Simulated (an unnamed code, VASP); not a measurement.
**Sn2Te3Se: VASP beside the unnamed code**

INCAR

```
SYSTEM = Sn2Te3Se
PREC = Accurate
ENCUT = 600
EDIFF = 1E-7
ISMEAR = 0
SIGMA = 0.1
LREAL = .FALSE.
LASPH = .TRUE.
NELM = 80
ALGO = Normal
ISIF = 3
LWAVE = .FALSE.
LCHARG = .FALSE.
GGA = PE
IBRION = 2
NSW = 90
EDIFFG = -0.04
```

File KPOINTS:

```
regular mesh
0
G
  3 3 4
  0 0 0
```

Contents of POSCAR:

```
Sn2Te3Se
1.0
    6.8705404800      0.0000000000      0.0000000000
   -3.4352702400      5.9500626000      0.0000000000
    0.0000000000      0.0000000000      5.2373602500
Sn Te Se
2 3 1
Direct
    0.3333333300      0.6666666700      0.5000000000
    0.6666666700      0.3333333300      0.5000000000
    0.5000000000      0.0000000000      0.5000000000
    0.0000000000      0.5000000000      0.5000000000
    0.5000000000      0.5000000000      0.5000000000
    0.0000000000      0.0000000000      0.5000000000
```

Input for the unnamed code:

```yaml
crystal:
  lattice:
    - [6.87054048, 0.0, 0.0]
    - [-3.43527024, 5.9500626, 0.0]
    - [0.0, 0.0, 5.23736025]
  atoms:
    - { symbol: Sn, position: [0.33333333, 0.66666667, 0.5] }
    - { symbol: Sn, position: [0.66666667, 0.33333333, 0.5] }
    - { symbol: Te, position: [0.5, 0.0, 0.5] }
    - { symbol: Te, position: [0.0, 0.5, 0.5] }
    - { symbol: Te, position: [0.5, 0.5, 0.5] }
    - { symbol: Se, position: [0.0, 0.0, 0.5] }
basis:
  ecutwfc: 420
kpoints:
  mp_grid: { grid: [3, 3, 4] }
hamiltonian:
  xc: pbe
scf:
  occupations: { method: gaussian, width: 0.1 }
  lower_state_search: "off"
output:
  forces: true
  stress: true
  eigenvalues: true
relax:
  adjacent_minimum: "off"
  f_tol: 0.04
  max_steps: 70
  cell: { stress_tol: 0.4 }
```

Alike in both runs: task relaxation of cell and atoms; functional PBE; k mesh 3 × 3 × 4; occupations gaussian, width 0.1 eV; no spin polarisation.

```csv
,VASP,unnamed code
version,VASP 6.6.1,unnamed code
potentials or method,"VASP PAW PBE potentials, release 64 (Sn_d, Te, Se)","scalar-relativistic, plane waves, PAW"
plane-wave cutoff (eV),600,420
valence electrons in the cell,52,92
```

The unnamed code gave:

| Item | Value |
| --- | --- |
| gap on the k mesh at the Fermi level, each at its own relaxed structure (eV) | none |
| relaxed volume (Å³/atom) | 45.94 |
| relaxed length of the cell vector where the two differ most in proportion (Å) | 3.076 |

**Question.** Estimate VASP's values.

**Answer.** gap on the k mesh at the Fermi level, each at its own relaxed structure (eV): none; relaxed volume (Å³/atom): 69.66; relaxed length of the cell vector where the two differ most in proportion (Å): 5.239.

A gap of «none» marks a metal or a gap that the smearing closes. One of these differences is far larger than is usual between the two programs; its cause wasn't traced. VASP's potentials hold 52 valence electrons a cell and the unnamed code's 92, so a difference there can come from the potentials and not from the codes.

Spin-orbit coupling is off throughout. Noted on VASP's run: the volume moved by over 15 %.

Run times:

- unnamed code: 5.2 min of wall time on 1 thread of an Intel Xeon at 2.7 GHz, started by `dft run input.yaml --threads 1 --pin off --max-ram 2560MiB --backend cpu --events-out ev --progress --plain --runs-dir out`.

Each time is that of a single run on a shared host, so it is rough. The unnamed code's time covers its whole relaxation, of 24 steps. The unnamed code was a development build.
